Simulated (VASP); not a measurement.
# Zr8C in VASP: further runs

The runs below take Zr8C through single point, with PBE.

Program: VASP 6.6.1. These are calculated values, not measurements. Logs are shortened: lines on timing, memory, paths and dates and some standing lists are left out, and cuts for length are marked.

## 1. The cell of the first run

The cell holds a slab with vacuum, 9 atoms: a = 6.466 Å, b = 5.169 Å, c = 18.977 Å, α = 90.00°, β = 90.00°, γ = 90.00°.

## 2. Single point, PBE

INCAR

```
ALGO     = Normal         # electronic algorithm
DIPOL    = 0.5 0.5 0.317
EDIFF    = 1E-6           # SCF threshold, eV
ENCUT    = 520            # plane-wave cutoff, eV
GGA      = PE             # functional
IDIPOL   = 3            
ISIF     = 2              # what is computed and relaxed
ISMEAR   = 0              # smearing method
LASPH    = True           # aspherical terms in the spheres
LCHARG   = False          # write CHGCAR
LDIPOL   = True         
LREAL    = False          # projectors in reciprocal space
LWAVE    = False          # write WAVECAR
NBANDS   = 60             # bands
NELM     = 80             # most SCF steps
PREC     = Accurate       # precision mode
SIGMA    = 0.1            # smearing width, eV
```

KPOINTS

```
k-points
0
Gamma
  4 5 1
```

POSCAR

```
Zr8C
1.0
    6.4655797184      0.0000000000      0.0000000000
    0.0000000000      5.1691196971      0.0000000000
    0.0000000000      0.0000000000     18.9770873264
Zr C
8 1
Direct
    0.0000000000      0.7500000000      0.2107805024
    0.5000000000      0.7500000000      0.2107805024
    0.2500000000      0.2500000000      0.2599569661
    0.7500000000      0.2500000000      0.2599569661
    0.2500000000      0.7500000000      0.3477072663
    0.7500000000      0.7500000000      0.3477072663
    0.0000000000      0.2500000000      0.3940060557
    0.5000000000      0.2500000000      0.3940060557
    0.0625000000      0.6250000000      0.4250834384
```

Potentials or basis: VASP PAW PBE potentials, release 64 (Zr_sv, C).

Command:

```bash
> cat potpaw_PBE.64/Zr_sv/POTCAR potpaw_PBE.64/C/POTCAR > POTCAR
> mpirun -np 1 vasp_std > vasp.out
```

OUTCAR:

```text
EDIFF = 1E-6
   ENCUT = 520
   GGA = PE
   ISIF = 2
   ISMEAR = 0
   LASPH = True
   LREAL = False
   NELM = 80
   PREC = Accurate

 ion  position               nearest neighbor table
   1  0.000  0.750  0.211-   5 3.06   6 3.06   3 3.19   4 3.19   3 3.19   4 3.19   2 3.23   2 3.23

   2  0.500  0.750  0.211-   5 3.06   6 3.06   3 3.19   4 3.19   3 3.19   4 3.19   1 3.23   1 3.23

   3  0.250  0.250  0.260-   7 3.01   8 3.01   5 3.07   5 3.07   1 3.19   1 3.19   2 3.19   2 3.19
                             4 3.23   4 3.23
   4  0.750  0.250  0.260-   7 3.01   8 3.01   6 3.07   6 3.07   1 3.19   1 3.19   2 3.19   2 3.19
                             3 3.23   3 3.23
   5  0.250  0.750  0.348-   9 2.01   2 3.06   1 3.06   3 3.07   3 3.07   7 3.17   8 3.17   7 3.17
                             8 3.17   6 3.23   6 3.23
   6  0.750  0.750  0.348-   9 2.58   2 3.06   1 3.06   4 3.07   4 3.07   7 3.17   8 3.17   7 3.17
                             8 3.17   5 3.23   5 3.23
   7  0.000  0.250  0.394-   9 2.07   4 3.01   3 3.01   6 3.17   5 3.17   5 3.17   6 3.17   8 3.23
                             8 3.23
   8  0.500  0.250  0.394-   3 3.01   4 3.01   5 3.17   6 3.17   5 3.17   6 3.17   7 3.23   7 3.23

   9  0.062  0.625  0.425-   5 2.01   7 2.07   6 2.58

  LATTYP: Found a simple orthorhombic cell.
 ALAT       =     5.1691196971
 B/A-ratio  =     1.2508086671
 C/A-ratio  =     3.6712416114

  Lattice vectors:

 A1 = (   0.0000000000,  -5.1691196971,   0.0000000000)
 A2 = (   6.4655797184,   0.0000000000,   0.0000000000)
 A3 = (   0.0000000000,   0.0000000000,  18.9770873264)

Analysis of symmetry for initial positions (statically):
=====================================================================
 Subroutine PRICEL returns:
 Original cell was already a primitive cell.

 Routine SETGRP: Setting up the symmetry group for a
 simple orthorhombic supercell.

 Subroutine GETGRP returns: Found  1 space group operations
 (whereof  1 operations were pure point group operations)
 out of a pool of  8 trial point group operations.

The static configuration has the point symmetry C_1 .

Analysis of symmetry for dynamics (positions and initial velocities):
=====================================================================
 Subroutine PRICEL returns:
 Original cell was already a primitive cell.

 Routine SETGRP: Setting up the symmetry group for a
 simple orthorhombic supercell.

 Subroutine GETGRP returns: Found  1 space group operations
 (whereof  1 operations were pure point group operations)
 out of a pool of  8 trial point group operations.

The dynamic configuration has the point symmetry C_1 .

 Subroutine INISYM returns: Found  1 space group operations
 (whereof  1 operations are pure point group operations),
 and found     1 'primitive' translations

----------------------------------------------------------------------------------------

                                     Primitive cell

  volume of cell :     634.2400

  direct lattice vectors                    reciprocal lattice vectors
     6.465579718  0.000000000  0.000000000     0.154665172  0.000000000  0.000000000
     0.000000000  5.169119697  0.000000000     0.000000000  0.193456538  0.000000000
     0.000000000  0.000000000 18.977087326     0.000000000  0.000000000  0.052695126

  length of vectors
     6.465579718  5.169119697 18.977087326     0.154665172  0.193456538  0.052695126

  position of ions in fractional coordinates (direct lattice)
     0.000000000  0.750000000  0.210780502
     0.500000000  0.750000000  0.210780502
     0.250000000  0.250000000  0.259956966
     0.750000000  0.250000000  0.259956966
     0.250000000  0.750000000  0.347707266
     0.750000000  0.750000000  0.347707266
     0.000000000  0.250000000  0.394006056
     0.500000000  0.250000000  0.394006056
     0.062500000  0.625000000  0.425083438

  ion indices of the primitive-cell ions
   primitive index   ion index
                 1           1
                 2           2
                 3           3
                 4           4
                 5           5
                 6           6
                 7           7
                 8           8
                 9           9

----------------------------------------------------------------------------------------

 KPOINTS: k-points

Automatic generation of k-mesh.
 Grid dimensions read from file:
 generate k-points for:    4    5    1

 Generating k-lattice:

  Cartesian coordinates                     Fractional coordinates (reciprocal lattice)
     0.038666293  0.000000000  0.000000000     0.250000000  0.000000000  0.000000000
     0.000000000  0.038691308  0.000000000     0.000000000  0.200000000  0.000000000
     0.000000000  0.000000000  0.052695126     0.000000000  0.000000000  1.000000000

  Length of vectors
     0.038666293  0.038691308  0.052695126

  Shift w.r.t. Gamma in fractional coordinates (k-lattice)
     0.000000000  0.000000000  0.000000000

 Subroutine IBZKPT returns following result:
 ===========================================

 Found     11 irreducible k-points:

 Following reciprocal coordinates:
            Coordinates               Weight
  0.000000  0.000000  0.000000      1.000000
  0.250000  0.000000  0.000000      2.000000
  0.500000  0.000000  0.000000      1.000000
  0.000000  0.200000  0.000000      2.000000
  0.250000  0.200000  0.000000      2.000000
 -0.250000  0.200000  0.000000      2.000000
  0.500000  0.200000  0.000000      2.000000
  0.000000  0.400000  0.000000      2.000000
  0.250000  0.400000  0.000000      2.000000
 -0.250000  0.400000  0.000000      2.000000
  0.500000  0.400000  0.000000      2.000000
   k-points           NKPTS =     11   k-points in BZ     NKDIM =     11   number of bands    NBANDS=     60
   number of dos      NEDOS =    301   number of ions     NIONS =      9
   total plane-waves  NPLWV = 276480
   dimension x,y,z NGX =    48 NGY =   40 NGZ =  144
   dimension x,y,z NGXF=    96 NGYF=   80 NGZF=  288
   ions per type =               8   1
   NGX,Y,Z   is equivalent  to a cutoff of  12.34, 12.86, 12.61 a.u.
   NGXF,Y,Z  is equivalent  to a cutoff of  24.68, 25.73, 25.23 a.u.
 SYSTEM =  unknown system
   PREC   = accura    normal or accurate (medium, high low for compatibility)
   ISTART =      0    job   : 0-new  1-cont  2-samecut
   ICHARG =      2    charge: 1-file 2-atom 10-const
   ISPIN  =      1    spin polarized calculation?
   LNONCOLLINEAR =      F non collinear calculations
   LSORBIT =      F    spin-orbit coupling
   LASPH  =      T    aspherical Exc in radial PAW
   ENCUT  =  520.0 eV  38.22 Ry    6.18 a.u.  12.02  9.61 35.28*2*pi/ulx,y,z
   NELM   =     80;   NELMIN=  2; NELMDL= -5     # of ELM steps
   EDIFF  = 0.1E-05   stopping-criterion for ELM
   LREAL  =      F    real-space projection
   EDIFFG = 0.1E-04   stopping-criterion for IOM
   NSW    =      0    number of steps for IOM
   IBRION =     -1    ionic relax: 0-MD 1-quasi-New 2-CG
   NFREE  =      0    steps in history (QN), initial steepest desc. (CG)
   ISIF   =      2    stress and relaxation
   ISYM   =      2    0-nonsym 1-usesym 2-fastsym
   POTIM  = 0.5000    time-step for ionic-motion
   TEBEG  =    0.0;   TEEND  =   0.0 temperature during run
   PSTRESS=    0.0 pullay stress
   NELECT =     100.0000    total number of electrons
   NUPDOWN=      -1.0000    fix difference up-down
   EMIN   =  10.00;   EMAX   =-10.00  energy-range for DOS
   EFERMI =   0.00;   METHOD = LEGACY
   ISMEAR =     0;   SIGMA  =   0.10  broadening in eV -4-tet -1-fermi 0-gaus
   EFERMI_NEDOS =   21; number of points for ismear=-14 and -15
   IALGO  =     38    algorithm
   IMIX   =      4    mixing-type and parameters
     AMIX     =   0.40;   BMIX     =  1.00
     AMIX_MAG =   1.60;   BMIX_MAG =  1.00
  volume/ion in A,a.u.               =      70.47       475.56
  Fermi-wavevector in a.u.,A,eV,Ry     =   0.884417  1.671305 10.642382  0.782193
  Thomas-Fermi vector in A             =   2.005314
   LORBIT       =      0    0 simple, 1 ext, 2 COOP (PROOUT), +10 PAW based schemes
   GGA     = PE    functional components
   LHFCALC =     F    Hartree Fock is set to
   AEXX    =    0.0000 exact exchange contribution
   IVDW    =     0    specifies the selected vdW correction
   LEPSILON=     F    determine dielectric tensor
   LRPA    =     F    only Hartree local field effects (RPA)
 non-spin polarized calculation
 Gauss-broadening in eV      SIGMA  =   0.10
  energy-cutoff  :      520.00
  volume of cell :      634.24
 maximum number of plane-waves:     17106
   NGX = 25   NGY = 19   NGZ = 71

 number of electron      99.9999999 magnetization

 dipolmoment           0.000000      0.000000     -0.002027 electrons x Angstroem

 number of electron     100.0000000 magnetization

 dipolmoment           0.000000      0.000000      0.053040 electrons x Angstroem

 Free energy of the ion-electron system (eV)
  ---------------------------------------------------
  ext. energy  EPLUGINS =         0.00000000
  ---------------------------------------------------
  free energy    TOTEN  =       -69.83713269 eV

  energy without entropy =      -69.77073344  energy(sigma->0) =      -69.80393306

 E-fermi :   0.1022     XC(G=0):  -4.3417

 val. band max:        0.1020702211   @ k =   0.5000   0.2000   0.0000
 cond. band min:       0.1239862633   @ k =   0.0000   0.4000   0.0000
 fundamental gap:      0.0219160422
 Fermi energy:         0.1022418251

 k-point     1 :       0.0000    0.0000    0.0000
  band No.  band energies     occupation
      1     -49.0229      2.00000
      2     -48.9912      2.00000
      3     -48.9657      2.00000
      4     -48.5736      2.00000
      5     -48.5072      2.00000
      6     -48.4631      2.00000
[... 52 lines left out ...]
     59       1.3385      0.00000
     60       1.4555      0.00000

 k-point     2 :       0.2500    0.0000    0.0000
  band No.  band energies     occupation
      1     -49.0171      2.00000
      2     -48.9906      2.00000
      3     -48.9716      2.00000
      4     -48.5737      2.00000
      5     -48.5065      2.00000
      6     -48.4619      2.00000
[... 52 lines left out ...]
     59       1.2157      0.00000
     60       1.3731      0.00000

 k-point     3 :       0.5000    0.0000    0.0000
  band No.  band energies     occupation
      1     -49.0090      2.00000
      2     -48.9900      2.00000
      3     -48.9798      2.00000
      4     -48.5739      2.00000
      5     -48.5059      2.00000
      6     -48.4600      2.00000
[... 493 lines left out ...]
     59       1.3027      0.00000
     60       1.4028      0.00000

 k-point    11 :       0.5000    0.4000    0.0000
  band No.  band energies     occupation
      1     -49.0059      2.00000
      2     -48.9887      2.00000
      3     -48.9775      2.00000
      4     -48.5486      2.00000
      5     -48.5225      2.00000
      6     -48.4689      2.00000
[... 52 lines left out ...]
     59       0.9234      0.00000
     60       0.9589      0.00000

------------------------ aborting loop because EDIFF is reached ----------------------------------------

 vacuum level on the upper side and lower side of the slab       (xc-potential included)         0.036        -0.297

  FORCE on cell =-STRESS in cart. coord.  units (eV):
  Direction    XX          YY          ZZ          XY          YZ          ZX
  --------------------------------------------------------------------------------------
  -------------------------------------------------------------------------------------
  Total       -2.9148593      0.6981225      3.0226460      1.7913646      0.5980942     -2.3908520
  in kB       -7.3633349      1.7635533      7.6356191      4.5252332      1.5108681     -6.0396206
  external PRESSURE =       0.6786125 kB  Pullay stress =       0.0000000 kB

 VOLUME and BASIS-vectors are now :
 -----------------------------------------------------------------------------
  energy-cutoff  :      520.00
  volume of cell :      634.24
      direct lattice vectors                 reciprocal lattice vectors
     6.465579718  0.000000000  0.000000000     0.154665172  0.000000000  0.000000000
     0.000000000  5.169119697  0.000000000     0.000000000  0.193456538  0.000000000
     0.000000000  0.000000000 18.977087326     0.000000000  0.000000000  0.052695126

 POSITION                                       TOTAL-FORCE (eV/Angst)
 -----------------------------------------------------------------------------------
      0.00000      3.87684      4.00000        -0.092155     -0.047985      0.031639
      3.23279      3.87684      4.00000        -0.005127      0.004906     -0.288929
      1.61639      1.29228      4.93323         0.161744      0.020747     -0.563947
      4.84918      1.29228      4.93323        -0.251333     -0.027762     -0.341846
      1.61639      3.87684      6.59847         1.180403      0.147857     -0.498845
      4.84918      3.87684      6.59847         0.931389     -0.328536      0.626870
      0.00000      1.29228      7.47709        -0.130790     -0.550973      0.982403
      3.23279      1.29228      7.47709         0.073920      0.320745      0.021801
      0.40410      3.23070      8.06685        -1.868051      0.461001      0.030854
 -----------------------------------------------------------------------------------
    total drift:                               -0.000011      0.000139     -0.000044

  FREE ENERGIE OF THE ION-ELECTRON SYSTEM (eV)
  ---------------------------------------------------
  free  energy   TOTEN  =       -69.8371326909 eV

  energy  without entropy=      -69.7707334374  energy(sigma->0) =      -69.80393306

 vacuum level on the upper side and lower side of the slab         4.005         3.669
```

Run time: 24 min. Hardware: 1 thread of Intel Xeon 8259CL, shared host; peak memory 0.74 GiB.

What came out:

```
Free energy            : -69.8371 eV
Largest force          : 1.924 eV/Å
Band gap on the k mesh : zero (bands 50 and 51 overlap by 0.34 eV)
```

Forces in eV/Å, atoms in the order of the input:
```
Zr  -0.092 -0.048  0.032
Zr  -0.005  0.005 -0.289
Zr   0.162  0.021 -0.564
Zr  -0.251 -0.028 -0.342
Zr   1.180  0.148 -0.499
Zr   0.931 -0.329  0.627
Zr  -0.131 -0.551  0.982
Zr   0.074  0.321  0.022
C   -1.868  0.461  0.031
```

## 3. Single point, PBE

INCAR

```
  ALGO = Normal
  DIPOL = 0.5 0.5 0.321
  EDIFF = 1E-7
  ENCUT = 520
  GGA = PE
  IDIPOL = 3
  ISIF = 2
  ISMEAR = 0
  LASPH = T
  LCHARG = F
  LDIPOL = T
  LREAL = F
  LWAVE = F
  NBANDS = 60
  NELM = 80
  PREC = Accurate
  SIGMA = 0.1
```

KPOINTS is that of step 2.

POSCAR, as its differences from that of step 2:

```diff
@@ -16,2 +16,2 @@
     0.5000000000      0.2500000000      0.3940060557
-    0.0625000000      0.6250000000      0.4250834384
+    0.1875000000      0.3750000000      0.4606488460
```

Potentials or basis: VASP PAW PBE potentials, release 64 (Zr_sv, C).

Command:

```bash
> cat potpaw_PBE.64/Zr_sv/POTCAR potpaw_PBE.64/C/POTCAR > POTCAR
> mpirun -np 1 vasp_std > vasp.out
```

Run time: 24 min. Hardware: 1 thread of Intel Xeon 8259CL, shared host; peak memory 0.75 GiB.

Results (log left out):

```
Free energy            : -68.1586 eV
Largest force          : 3.329 eV/Å
Band gap on the k mesh : zero (bands 50 and 51 overlap by 0.29 eV)
```

Forces on the atoms (eV/Å):
```
Zr  -0.021  0.000  0.239
Zr   0.033 -0.026  0.241
Zr   0.233 -0.213 -0.957
Zr   0.143  0.147 -0.361
Zr   0.162 -0.698  0.902
Zr  -0.251 -0.055 -0.538
Zr  -1.561 -0.740 -0.884
Zr  -1.930  0.646  1.295
C    3.193  0.938  0.062
```

Levels at points of the mesh, in eV from the Fermi level:
```
           k point  band 48  band 49  band 50  band 51  band 52  band 53
(0.00, 0.00, 0.00)    -0.34    -0.18     0.18     0.51     0.57     0.67
(0.50, 0.00, 0.00)    -0.40    -0.23    -0.19    -0.11     0.01     0.18
```

The gap in the log of VASP goes by the Fermi energy; the results here count the filled bands.